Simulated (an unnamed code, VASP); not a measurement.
## HgTe: VASP beside the unnamed code

The input INCAR:

```
PREC = Accurate ; ENCUT = 520
EDIFF = 1E-6 ; ISMEAR = -1
SIGMA = 0.05 ; LREAL = False
LASPH = True ; NELM = 150
ALGO = Normal ; ISIF = 2
LWAVE = False ; LCHARG = False
LNONCOLLINEAR = True ; MAGMOM = 0 0 0 0 0 0 0 0 0 0 0 0
LORBIT = 11 ; LSORBIT = True
GGA_COMPAT = False ; LORBMOM = True
GGA = PS ; NBANDS = 50
```

File KPOINTS:

```
regular mesh
0
Gamma
  4 4 4
```

The input POSCAR:

```
HgTe
1.0
    2.9925180000     -3.4669290000      0.0000000000
    2.9925180000      3.4669290000      0.0000000000
    0.0000000000      0.0000000000      5.7981570000
Hg Te
2 2
Direct
    0.6569500000      0.3430500000      0.2500000000
    0.3430500000      0.6569500000      0.7500000000
    0.2151910000      0.7848090000      0.2500000000
    0.7848090000      0.2151910000      0.7500000000
```

File input.yaml:

```yaml
crystal:
  lattice:
    - [2.992518, -3.466929, 0.0]
    - [2.992518, 3.466929, 0.0]
    - [0.0, 0.0, 5.798157]
  atoms:
    - { symbol: Hg, position: [0.65695, 0.34305, 0.25] }
    - { symbol: Hg, position: [0.34305, 0.65695, 0.75] }
    - { symbol: Te, position: [0.215191, 0.784809, 0.25] }
    - { symbol: Te, position: [0.784809, 0.215191, 0.75] }
kpoints:
  mp_grid: { grid: [4, 4, 4] }
  band_path:
    path:
      - [0.0, 0.0, 0.0]
      - [0.4362617401, 0.4362617401, 0.0]
      - [0.0, 0.5, 0.0]
      - [0.0, 0.5, 0.5]
      - [0.4362617401, 0.4362617401, 0.5]
      - [0.0, 0.0, 0.5]
      - [0.0, 0.0, 0.0]
      - [-0.5, 0.5, 0.0]
    npoints: 6
scf:
  occupations: { method: fermi_dirac, width: 0.05 }
hamiltonian:
  xc: pbesol
  pseudopotentials: { kind: all_electron, lapw: { basis_error: 0.002 } }
magnetization:
  noncollinear: true
  spin_orbit: true
output:
  forces: true
  stress: true
  eigenvalues: true
```

Alike in both runs: functional PBEsol; k mesh 4 × 4 × 4; occupations fermi-dirac, width 0.05 eV; non-collinear spin, spin-orbit coupling.

|  | VASP | unnamed code |
| --- | --- | --- |
| version | VASP 6.6.1 | unnamed code |
| potentials or method | VASP PAW PBE potentials, release 64 (Hg, Te), cutoff 520 eV | all-electron LAPW, relativistic spinors |
| task | single point | band structure |

VASP gave:

- pressure (GPa): -3.2
- traceless stress, the component that is largest in VASP (GPa): 0.83
- rms of the force components (eV/Å): 0.055

**Question.** What did the unnamed code give for the same quantities?

**Answer.** Pressure (GPa): -3.5; traceless stress, the component that is largest in VASP (GPa): 0.89; rms of the force components (eV/Å): 0.066.

VASP's potentials were made for PBE, not for PBEsol. Atom by atom the forces differ by 0.011 eV/Å (rms over components). The unnamed code ran all-electron here, and VASP with PAW potentials.

Noted on the unnamed code's run: the k mesh is thin for a metal, which can move the energy by tens of meV per atom.

Time and hardware:

|  | VASP | unnamed code |
| --- | --- | --- |
| wall time | not given | 186 s |
| run on | 1 core | 2 threads |
| processor | AMD EPYC 9R14 (Zen 4) | Intel Xeon Platinum 8259CL (Skylake/Cascade Lake) |
| launch command | `mpirun -np 1 vasp_ncl > vasp.out` | `dft run input.yaml --threads 2 --pin off --max-ram 8192MiB --backend cpu --events-out ev --progress --plain --runs-dir out` |

Each run was timed once on a host shared with other jobs, which can slow it. A time includes anything else that the run computed. The unnamed code was a development build. These times show the scale of the cost.
